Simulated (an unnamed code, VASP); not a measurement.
**One calculation of Si5Ge, two programs**

```
Si Ge
1.0
     2.66451    0.00000    0.00000
    -1.33226    2.30754    0.00000
     0.00000    0.00000   15.38801
Si Ge
5 1
Direct
  0.66667 0.33333 0.81670
  0.00000 0.00000 0.65316
  0.66667 0.33333 0.50000
  0.00000 0.00000 0.34684
  0.66667 0.33333 0.18330
  0.00000 0.00000 0.00000
```

Change from the starting cell: species swapped into the Mg5Cd type (P-6m2, No. 187).

Alike in both runs: functional PBE; k mesh 6 × 6 × 1; occupations gaussian, width 0.2 eV; no spin polarisation.

The unnamed code relaxed the structure, and its values are those at the end. VASP's run is a single point on that final structure, the one shown.

```csv
,VASP,unnamed code
version,VASP 6.6.1,unnamed code
potentials or method,"VASP PAW PBE potentials, release 64 (Si, Ge_d)","scalar-relativistic, plane waves, PAW"
plane-wave cutoff (eV),500,420
valence electrons in the cell,34,34
```

|  | VASP | unnamed code | unnamed code less VASP |
| --- | --- | --- | --- |
| gap on the k mesh at the Fermi level (eV) | none | none | - |
| pressure (GPa) | 0.3 | 0.4 | +0.09 |
| rms of the force components (eV/Å) | 0.018 | 0.018 | +0.0004 |

A gap of «none» marks a metal or a gap that the smearing closes. With one functional, cell and mesh, what is left measures potentials, basis and numerics.

The k mesh is coarse, so the values compare programs but aren't converged.

How long it took:

- unnamed code: 44 s of wall time on 1 thread of an Intel Xeon at 2.5 GHz (Skylake/Cascade Lake), started by `dft run input.yaml --threads 1 --pin off --max-ram 2560MiB --backend cpu --events-out ev --progress --plain --runs-dir out`.

Each run was timed once on a host shared with other jobs, which can slow it. The unnamed code's time covers its whole relaxation, of 9 steps. The unnamed code was a development build. These times show the scale of the cost.
